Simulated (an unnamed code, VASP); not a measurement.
## Two plane-wave programs on SiSeS

```
Si S Se
1.0
     3.33467    0.00000    0.00000
    -1.66733    2.88791    0.00000
     0.00000    0.00000   29.57198
Si S Se
1 1 1
Cartesian
  0.0000 1.9253 9.0524
  1.6673 0.9626 10.4807
  1.6673 0.9626 7.4669
```

Alike in both runs: task single point; functional PBE; k mesh 12 × 12 × 1; occupations fermi-dirac, width 0.02 eV; no spin polarisation.

|  | VASP | unnamed code |
| --- | --- | --- |
| version | VASP 6.6.1 | unnamed code |
| potentials or method | VASP PAW PBE potentials, release 64 (Si, S, Se) | plane waves, PAW |
| plane-wave cutoff (eV) | 520 | 420 |
| valence electrons in the cell | 16 | 26 |

```csv
,VASP,unnamed code,unnamed code less VASP
rms of the force components (eV/Å),0.218,0.209,-0.0091
```

Atom by atom the forces differ by 0.015 eV/Å (rms over components). VASP's potentials hold 16 valence electrons a cell and the unnamed code's 26, so a difference there can come from the potentials and not from the codes.

Time and hardware:

|  | VASP | unnamed code |
| --- | --- | --- |
| wall time | not given | 4.6 s |
| run on | 1 core | 4 threads |
| processor | Intel Xeon 6975P-C (Granite Rapids) | AMD EPYC 7R43 (Zen 3) |
| launch command | `mpirun -np 1 vasp_std > vasp.out` | `dft run input.yaml --threads 4 --pin off --max-ram 5529MiB --backend cpu --events-out ev --progress --plain --runs-dir out` |

Each run was timed once on a host shared with other jobs, which can slow it. A time includes anything else that the run computed. The unnamed code was a development build.
